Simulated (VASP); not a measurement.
Set up this calculation in VASP 6.6.1, as the native input.

```yaml
Task: single point
Functional: PBEsol
Dispersion: D3(BJ)
Potentials_or_basis: VASP PAW PBE potentials, release 64 (S, Mo_sv, Se)
Cutoff: 400 eV
k_mesh: 12 × 12 × 1
Occupations: gaussian, width 0.04 eV
Spin: no spin polarisation
Dipole_correction: yes
Further_INCAR_settings: ALGO = Normal; EDIFF = 1e-06; NBANDS = 20; NELMDL = -8
```

The structure of MoSeS lies in POSCAR:

```
MoSeS
1.0
    3.1784752149      0.0000000000      0.0000000000
   -1.5892376075      2.7526402814      0.0000000000
    0.0000000000      0.0000000000     24.6000000000
S Mo Se
1 1 1
Direct
    0.6666666667      0.3333333333      0.3109783221
    0.3333333333      0.6666666667      0.3731956524
    0.6666666667      0.3333333333      0.4421950228
```

The input as run:

INCAR

```
  ALGO = Normal
  DIPOL = 0.5 0.5 0.375
  EDIFF = 1E-6
  ENCUT = 400
  GGA = PS
  GGA_COMPAT = F
  IDIPOL = 3
  ISIF = 2
  ISMEAR = 0
  IVDW = 12
  LASPH = T
  LCHARG = F
  LDIPOL = T
  LREAL = F
  LWAVE = F
  NBANDS = 20
  NELM = 120
  NELMDL = -8
  PREC = Accurate
  SIGMA = 0.04
```

KPOINTS

```
k-points
0
Gamma
  12 12 1
```

Potentials or basis: VASP PAW PBE potentials, release 64 (S, Mo_sv, Se).

Run with:

```console
$ cat potpaw_PBE.64/S/POTCAR potpaw_PBE.64/Mo_sv/POTCAR potpaw_PBE.64/Se/POTCAR > POTCAR
$ mpirun -np 1 vasp_std > vasp.out
```

Results of the run:

```json
{"Largest force": "0.143 eV/Å", "Band gap on the k mesh": "1.74 eV (least direct gap 1.78 eV)", "Dispersion energy per atom": "-0.270 eV"}
```

Caveat: the PAW data sets were made with another functional, which shifts forces and pressure a little.

Run time: 89 s on 1 thread of Intel(R) Xeon(R) Processor (Emerald Rapids), on a shared host, peak memory 0.3 GiB.
